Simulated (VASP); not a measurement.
A run of VASP 6.6.1 is set up as follows.

File INCAR:

```
SYSTEM = CoSi2
ALGO     = Normal         ! electronic algorithm
DIPOL    = 0.5 0.5 0.491
EDIFF    = 1E-7           ! SCF threshold, eV
EDIFFG   = -0.03          ! ionic threshold
ENCUT    = 520            ! plane-wave cutoff, eV
GGA      = PS             ! functional
GGA_COMPAT= .False.      
IBRION   = 2              ! ionic algorithm
IDIPOL   = 3            
ISIF     = 2              ! what is computed and relaxed
ISMEAR   = 0              ! smearing method
LASPH    = .True.         ! aspherical terms in the spheres
LCHARG   = .False.        ! write CHGCAR
LDIPOL   = .True.       
LREAL    = .False.        ! projectors in reciprocal space
LWAVE    = .False.        ! write WAVECAR
NELM     = 120            ! most SCF steps
NELMDL   = -8           
NELMIN   = 4            
NSW      = 90             ! ionic steps
PREC     = Accurate       ! precision mode
SIGMA    = 0.1            ! smearing width, eV
```

The input KPOINTS:

```
k-points
0
Gamma
  8 8 1
  0 0 0
```

POSCAR

```
CoSi2
1.0
    3.7565103743      0.0000000000      0.0000000000
    0.0000000000      3.7565103743      0.0000000000
    0.0000000000      0.0000000000     23.6406348981
Si Co
6 3
Selective dynamics
Direct
    0.5000000000      0.0000000000      0.3595504113  F F F
    0.0000000000      0.5000000000      0.3595504113  F F F
    0.0000000000      0.5000000000      0.4719100823  F F F
    0.5000000000      0.0000000000      0.4719100823  F F F
    0.5000000000      0.0000000000      0.5842697532  T T T
    0.0000000000      0.5000000000      0.5842697532  T T T
    0.5000000000      0.5000000000      0.4157302468  F F F
    0.0000000000      0.0000000000      0.5280899177  T T T
    0.5000000000      0.5000000000      0.6404495887  T T T
```

Potentials or basis: VASP PAW PBE potentials, release 64 (Si, Co).

Run with:

```bash
$ cat potpaw_PBE.64/Si/POTCAR potpaw_PBE.64/Co/POTCAR > POTCAR
$ mpirun -np 1 vasp_std > vasp.out
```

(1) Predict the energy gained by relaxing.

(2) Predict the band gap on the k mesh.

Results:

(1) 6.3 meV/atom.

(2) zero (an odd number of electrons rules out a gap without spin polarisation).

Caveat: the run has no spin polarisation.

The PBEsol relaxation behind this (9 atoms in its input) took 18 min (wall time) on one MPI rank of AMD EPYC 9R14 (Zen 4). The host was shared with other jobs, which can slow a run.
